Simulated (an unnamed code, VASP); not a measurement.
TiWN2: VASP beside the unnamed code

```xyz
4
Lattice="2.8689 0.0000 0.0000 -1.4345 2.4846 0.0000 0.0000 0.0000 5.6230" Properties=species:S:1:pos:R:3 pbc="T T T"
Ti    0.0000    1.6564    2.8115
W     0.0000    1.6564    0.0000
N     0.0000    0.0000    4.2635
N     0.0000    0.0000    1.3594
```

Alike in both runs: functional PBE; k mesh 18 × 18 × 8; occupations gaussian, width 0.1 eV; no spin polarisation.

The unnamed code relaxed the structure, and its values are those at the end. VASP's run is a single point on that final structure, the one shown.

|  | VASP | unnamed code |
| --- | --- | --- |
| version | VASP 6.6.1 | unnamed code |
| potentials or method | VASP PAW PBE potentials, release 64 (Ti_sv, W_sv, N_h) | scalar-relativistic, plane waves, PAW |
| plane-wave cutoff (eV) | 1330 | 420 |
| valence electrons in the cell | 36 | 36 |

The unnamed code gave:

```
gap on the k mesh at the Fermi level (eV) : none
pressure (GPa)                            : 0.0
rms of the force components (eV/Å)        : 0.000
```

Question: Which values does VASP return?

Answer: gap on the k mesh at the Fermi level (eV): none; pressure (GPa): 1.0; rms of the force components (eV/Å): 0.025.

A gap of «none» marks a metal or a gap that the smearing closes.

Neither program's run includes spin-orbit coupling.

Cost of the runs:

|  | VASP | unnamed code |
| --- | --- | --- |
| wall time | not given | 85 s |
| run on | 1 core | 1 thread |
| processor | Intel Xeon Platinum 8259CL (Skylake/Cascade Lake) | Intel Xeon at 2.7 GHz |
| launch command | `mpirun -np 1 vasp_std > vasp.out` | `dft run input.yaml --threads 1 --pin off --max-ram 2560MiB --backend cpu --events-out ev --progress --plain --runs-dir out` |

Each time is that of a single run on a shared host, so it is rough. The unnamed code's time covers its whole relaxation, of 6 steps. The unnamed code was a development build.
